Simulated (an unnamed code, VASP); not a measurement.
PbF2 in VASP and in the unnamed code

```xyz
3
Lattice="0.0000 2.9458 2.9458 2.9458 0.0000 2.9458 2.9458 2.9458 0.0000" Properties=species:S:1:pos:R:3 pbc="T T T"
Pb    0.0000    0.0000    0.0000
F     1.4729    1.4729    1.4729
F     4.4187    4.4187    4.4187
```

Alike in both runs: task single point; functional PBE-based screened hybrid with a share of 0.75 of exact exchange and HFSCREEN = 0.3; k mesh 4 × 4 × 4; no spin polarisation.

|  | VASP | unnamed code |
| --- | --- | --- |
| version | VASP 6.6.1 | unnamed code |
| potentials or method | VASP PAW PBE potentials, release 64 (Pb_d, F) | plane waves |
| plane-wave cutoff (eV) | 520 | 420 |
| occupations | gaussian, width 0.01 eV | fixed |
| valence electrons in the cell | 28 | 28 |

The unnamed code gave:

```
gap on the k mesh at the Fermi level (eV) : 7.61
pressure (GPa)                            : -0.4
```

Problem. Estimate VASP's values.

Solution. gap on the k mesh at the Fermi level (eV): 7.60; pressure (GPa): -0.4.

VASP's potentials were made for PBE, not for PBE-based screened hybrid. The unnamed code's warnings: stress exchange threshold loose, stress scf threshold loose.

The k mesh is coarse, so the values compare programs but aren't converged. Neither program's run includes spin-orbit coupling.

How long it took:

- unnamed code: 9.3 s of wall time on 4 threads (processor not recorded), started by `dft run input.yaml --threads 4 --pin off --max-ram 3686MiB --backend cpu --events-out ev --progress --plain --runs-dir out`.

Each run was timed once on a shared host, so it is rough. A time includes anything else that the run computed. The unnamed code was a development build. These times show the scale of the cost.
